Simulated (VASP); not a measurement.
# Co (Fd-3m) in VASP: a series of runs, part 2 of 3

VASP 6.6.1. Earlier steps stand in the parts before.

### Step 3. Single point, BLYP (volume scaled by 0.88)

Contents of INCAR:

```
SYSTEM = Co
AGGAC = 1.0 ; AGGAX = 1.0
ALDAC = 0.0 ; ALDAX = 1.0
ALGO = Normal ; EDIFF = 1E-6
ENCUT = 520 ; GGA = B5
ISIF = 2 ; ISMEAR = -1
LASPH = .True. ; LCHARG = .False.
LREAL = .False. ; LWAVE = .False.
NBANDS = 16 ; NELM = 80
PREC = Accurate ; SIGMA = 0.1
```

Contents of KPOINTS:

```
k-points
0
Gamma
  12 12 12
  0 0 0
```

Contents of POSCAR:

```
Co
1.0
    0.0000000000      2.3970960353      2.3970960353
    2.3970960353      0.0000000000      2.3970960353
    2.3970960353      2.3970960353      0.0000000000
Co
2
Direct
    0.1250000000      0.1250000000      0.1250000000
    0.8750000000      0.8750000000      0.8750000000
```

Potentials or basis: VASP PAW PBE potentials, release 64 (Co).

Started as:

```console
> cat potpaw_PBE.64/Co/POTCAR > POTCAR
> mpirun -np 1 vasp_std > vasp.out
```

OUTCAR:

```text
SYSTEM = Co
   EDIFF = 1E-6
   ENCUT = 520
   GGA = B5
   ISIF = 2
   ISMEAR = -1
   LASPH = .True.
   LREAL = .False.
   NELM = 80
   PREC = Accurate

 ion  position               nearest neighbor table
   1  0.125  0.125  0.125-   2 2.08   2 2.08   2 2.08   2 2.08
   2  0.875  0.875  0.875-   1 2.08   1 2.08   1 2.08   1 2.08

  LATTYP: Found a face centered cubic cell.
 ALAT       =     4.7941920706

  Lattice vectors:

 A1 = (   0.0000000000,   2.3970960353,   2.3970960353)
 A2 = (   2.3970960353,   0.0000000000,   2.3970960353)
 A3 = (   2.3970960353,   2.3970960353,   0.0000000000)

Analysis of symmetry for initial positions (statically):
=====================================================================
 Subroutine PRICEL returns:
 Original cell was already a primitive cell.

 Routine SETGRP: Setting up the symmetry group for a
 face centered cubic supercell.

 Subroutine GETGRP returns: Found 48 space group operations
 (whereof 12 operations were pure point group operations)
 out of a pool of 48 trial point group operations.

The static configuration has the point symmetry D_3d.
 The point group associated with its full space group is O_h .

Analysis of symmetry for dynamics (positions and initial velocities):
=====================================================================
 Subroutine PRICEL returns:
 Original cell was already a primitive cell.

 Routine SETGRP: Setting up the symmetry group for a
 face centered cubic supercell.

 Subroutine GETGRP returns: Found 48 space group operations
 (whereof 12 operations were pure point group operations)
 out of a pool of 48 trial point group operations.

The dynamic configuration has the point symmetry D_3d.
 The point group associated with its full space group is O_h .

 Subroutine INISYM returns: Found 48 space group operations
 (whereof 12 operations are pure point group operations),
 and found     1 'primitive' translations

----------------------------------------------------------------------------------------

                                     Primitive cell

  volume of cell :      27.5478

  direct lattice vectors                    reciprocal lattice vectors
     0.000000000  2.397096035  2.397096035    -0.208585719  0.208585719  0.208585719
     2.397096035  0.000000000  2.397096035     0.208585719 -0.208585719  0.208585719
     2.397096035  2.397096035  0.000000000     0.208585719  0.208585719 -0.208585719

  length of vectors
     3.390005723  3.390005723  3.390005723     0.361281063  0.361281063  0.361281063

  position of ions in fractional coordinates (direct lattice)
     0.125000000  0.125000000  0.125000000
     0.875000000  0.875000000  0.875000000

  ion indices of the primitive-cell ions
   primitive index   ion index
                 1           1
                 2           2

----------------------------------------------------------------------------------------

 KPOINTS: k-points

Automatic generation of k-mesh.
 Grid dimensions read from file:
 generate k-points for:   12   12   12

 Generating k-lattice:

  Cartesian coordinates                     Fractional coordinates (reciprocal lattice)
    -0.017382143  0.017382143  0.017382143     0.083333333  0.000000000  0.000000000
     0.017382143 -0.017382143  0.017382143     0.000000000  0.083333333  0.000000000
     0.017382143  0.017382143 -0.017382143     0.000000000  0.000000000  0.083333333

  Length of vectors
     0.030106755  0.030106755  0.030106755

  Shift w.r.t. Gamma in fractional coordinates (k-lattice)
     0.000000000  0.000000000  0.000000000

 Subroutine IBZKPT returns following result:
 ===========================================

 Found     72 irreducible k-points:

 Following reciprocal coordinates:
            Coordinates               Weight
  0.000000  0.000000  0.000000      1.000000
  0.083333  0.000000  0.000000      8.000000
  0.166667  0.000000  0.000000      8.000000
  0.250000  0.000000  0.000000      8.000000
  0.333333  0.000000  0.000000      8.000000
  0.416667  0.000000  0.000000      8.000000
[... 16 lines left out ...]
  0.500000  0.166667  0.000000     24.000000
 -0.416667  0.166667  0.000000     24.000000
 [... further k-points ...]
   k-points           NKPTS =     72   k-points in BZ     NKDIM =     72   number of bands    NBANDS=     16
   number of dos      NEDOS =    301   number of ions     NIONS =      2
   total plane-waves  NPLWV =  21952
   dimension x,y,z NGX =    28 NGY =   28 NGZ =   28
   dimension x,y,z NGXF=    56 NGYF=   56 NGZF=   56
   ions per type =               2
   NGX,Y,Z   is equivalent  to a cutoff of  13.73, 13.73, 13.73 a.u.
   NGXF,Y,Z  is equivalent  to a cutoff of  27.46, 27.46, 27.46 a.u.
 SYSTEM =  Co
   PREC   = accura    normal or accurate (medium, high low for compatibility)
   ISTART =      0    job   : 0-new  1-cont  2-samecut
   ICHARG =      2    charge: 1-file 2-atom 10-const
   ISPIN  =      1    spin polarized calculation?
   LNONCOLLINEAR =      F non collinear calculations
   LSORBIT =      F    spin-orbit coupling
   LASPH  =      T    aspherical Exc in radial PAW
   ENCUT  =  520.0 eV  38.22 Ry    6.18 a.u.   6.30  6.30  6.30*2*pi/ulx,y,z
   NELM   =     80;   NELMIN=  2; NELMDL= -5     # of ELM steps
   EDIFF  = 0.1E-05   stopping-criterion for ELM
   LREAL  =      F    real-space projection
   EDIFFG = 0.1E-04   stopping-criterion for IOM
   NSW    =      0    number of steps for IOM
   IBRION =     -1    ionic relax: 0-MD 1-quasi-New 2-CG
   NFREE  =      0    steps in history (QN), initial steepest desc. (CG)
   ISIF   =      2    stress and relaxation
   ISYM   =      2    0-nonsym 1-usesym 2-fastsym
   POTIM  = 0.5000    time-step for ionic-motion
   TEBEG  =    0.0;   TEEND  =   0.0 temperature during run
   PSTRESS=    0.0 pullay stress
   NELECT =      18.0000    total number of electrons
   NUPDOWN=      -1.0000    fix difference up-down
   EMIN   =  10.00;   EMAX   =-10.00  energy-range for DOS
   EFERMI =   0.00;   METHOD = LEGACY
   ISMEAR =    -1;   SIGMA  =   0.10  broadening in eV -4-tet -1-fermi 0-gaus
   EFERMI_NEDOS =   21; number of points for ismear=-14 and -15
   IALGO  =     38    algorithm
   IMIX   =      4    mixing-type and parameters
     AMIX     =   0.40;   BMIX     =  1.00
     AMIX_MAG =   1.60;   BMIX_MAG =  1.00
  volume/ion in A,a.u.               =      13.77        92.95
  Fermi-wavevector in a.u.,A,eV,Ry     =   1.420595  2.684535 27.457777  2.018090
  Thomas-Fermi vector in A             =   2.541494
   LORBIT       =      0    0 simple, 1 ext, 2 COOP (PROOUT), +10 PAW based schemes
   GGA     = B5    functional components
   LHFCALC =     F    Hartree Fock is set to
   AEXX    =    0.0000 exact exchange contribution
   IVDW    =     0    specifies the selected vdW correction
   LEPSILON=     F    determine dielectric tensor
   LRPA    =     F    only Hartree local field effects (RPA)
 non-spin polarized calculation
  energy-cutoff  :      520.00
  volume of cell :       27.55
 maximum number of plane-waves:       754
 NGX is ok and might be reduce to    28
   NGX = 13   NGY = 13   NGZ = 13

 number of electron      18.0000008 magnetization

 Free energy of the ion-electron system (eV)
  ---------------------------------------------------
  ext. energy  EPLUGINS =         0.00000000
  ---------------------------------------------------
  free energy    TOTEN  =        -9.99845751 eV

  energy without entropy =       -9.86984447  energy(sigma->0) =       -9.93415099

 E-fermi :   7.7366     XC(G=0): -11.1237

 val. band max:        7.7236431651   @ k =   0.3333   0.1667   0.0833
 cond. band min:       7.7475294361   @ k =   0.5000   0.2500   0.0000
 fundamental gap:      0.0238862709
 Fermi energy:         7.7365593616

 k-point     1 :       0.0000    0.0000    0.0000
  band No.  band energies     occupation
      1       0.5577      2.00000
      2       4.3583      2.00000
      3       4.3583      2.00000
      4       4.6075      2.00000
      5       4.6075      2.00000
      6       4.6075      2.00000
[... 8 lines left out ...]
     15      22.0748      0.00000
     16      22.0748      0.00000
[... 419 lines left out ...]
 k-point    24 :      -0.4167    0.1667    0.0000
  band No.  band energies     occupation
      1       3.7945      2.00000
      2       4.2177      2.00000
      3       4.2975      2.00000
      4       4.5269      2.00000
      5       5.0543      2.00000
      6       5.1184      2.00000
[... 8 lines left out ...]
     15      20.0001      0.00000
     16      24.1571      0.00000

 [... further k-points ...]
[... 5 lines left out ...]
  --------------------------------------------------------------------------------------
  -------------------------------------------------------------------------------------
  Total        3.1420150      3.1420150      3.1420150     -0.0000000     -0.0000000     -0.0000000
  in kB      182.7395439    182.7395439    182.7395439     -0.0000000     -0.0000000     -0.0000000
  external PRESSURE =     182.7395439 kB  Pullay stress =       0.0000000 kB

 VOLUME and BASIS-vectors are now :
 -----------------------------------------------------------------------------
  energy-cutoff  :      520.00
  volume of cell :       27.55
      direct lattice vectors                 reciprocal lattice vectors
     0.000000000  2.397096035  2.397096035    -0.208585719  0.208585719  0.208585719
     2.397096035  0.000000000  2.397096035     0.208585719 -0.208585719  0.208585719
     2.397096035  2.397096035  0.000000000     0.208585719  0.208585719 -0.208585719

 POSITION                                       TOTAL-FORCE (eV/Angst)
 -----------------------------------------------------------------------------------
      0.59927      0.59927      0.59927        -0.000000     -0.000000     -0.000000
      4.19492      4.19492      4.19492         0.000000      0.000000      0.000000
 -----------------------------------------------------------------------------------
    total drift:                                0.000000      0.000000     -0.000000

  FREE ENERGIE OF THE ION-ELECTRON SYSTEM (eV)
  ---------------------------------------------------
  free  energy   TOTEN  =        -9.9984575095 eV

  energy  without entropy=       -9.8698444692  energy(sigma->0) =       -9.93415099
```

OSZICAR:

```text
N       E                     dE             d eps       ncg     rms          rms(c)
DAV:   1     0.850586904838E+02    0.85059E+02   -0.84883E+03  2336   0.145E+03
DAV:   2    -0.880001155946E+01   -0.93859E+02   -0.84493E+02  2312   0.234E+02
DAV:   3    -0.112535276590E+02   -0.24535E+01   -0.24087E+01  2744   0.533E+01
DAV:   4    -0.112948783140E+02   -0.41351E-01   -0.41340E-01  3320   0.548E+00
DAV:   5    -0.112952364413E+02   -0.35813E-03   -0.35811E-03  2856   0.511E-01    0.109E+01
DAV:   6    -0.105238773218E+02    0.77136E+00   -0.97791E+00  2696   0.567E+01    0.539E+00
DAV:   7    -0.100232872521E+02    0.50059E+00   -0.20625E+00  2768   0.248E+01    0.193E+00
DAV:   8    -0.100002587737E+02    0.23028E-01   -0.24178E-02  3360   0.206E+00    0.536E-01
DAV:   9    -0.999845706804E+01    0.18017E-02   -0.21200E-03  3432   0.610E-01    0.913E-02
DAV:  10    -0.999845619657E+01    0.87147E-06   -0.76656E-05  2528   0.116E-01    0.200E-02
DAV:  11    -0.999845740081E+01   -0.12042E-05   -0.68481E-06  2584   0.239E-02    0.397E-03
DAV:  12    -0.999845750946E+01   -0.10865E-06   -0.23154E-07  1976   0.401E-03
   1 F= -.99984575E+01 E0= -.99341510E+01  d E =-.128613E+00
```

stdout:

```text
POSCAR found type information on POSCAR Co
 POSCAR found :  1 types and       2 ions
 scaLAPACK will be used
 -----------------------------------------------------------------------------
|                                                                             |
|                                                                             |
|     You enforced a specific xc type in the INCAR file but a different       |
|     I HOPE YOU KNOW WHAT YOU ARE DOING!                                     |
|                                                                             |
 -----------------------------------------------------------------------------

 LDA part: xc-table for (Slater(with rela. corr.)+VWN5), standard interpolation
 POSCAR, INCAR and KPOINTS ok, starting setup
 FFT: planning ... GRIDC
 FFT: planning ... GRID_SOFT
 FFT: planning ... GRID
 WAVECAR not read
 entering main loop
```

Wall time 25 s (1 thread of Intel Xeon 6975P-C, shared host); peak memory 0.17 GiB.

What came out:

* Free energy: -9.9985 eV
* Pressure: 18.3 GPa
* Band gap on the k mesh: zero (band 9 reaches 8.26 eV, above the bottom of band 10 at 7.43 eV)

Levels at points of the mesh, in eV from the Fermi level:
| k point | band 6 | band 7 | band 8 | band 9 | band 10 | band 11 | band 12 | band 13 |
| --- | --- | --- | --- | --- | --- | --- | --- | --- |
| (0.00, 0.00, 0.00) | -3.13 | -1.17 | -1.17 | -1.17 | 0.32 | 0.32 | 14.17 | 14.17 |
| (0.50, 0.00, 0.00) | -3.15 | -1.48 | -0.65 | -0.65 | 0.10 | 0.10 | 1.64 | 10.36 |
| (0.50, 0.50, 0.00) | -2.08 | -1.49 | -1.49 | 0.28 | 0.28 | 2.07 | 2.07 | 5.19 |

Caveat: the PAW data sets were made with another functional, which shifts forces and pressure a little; the run has no spin polarisation.

[end of part 2 of 3]
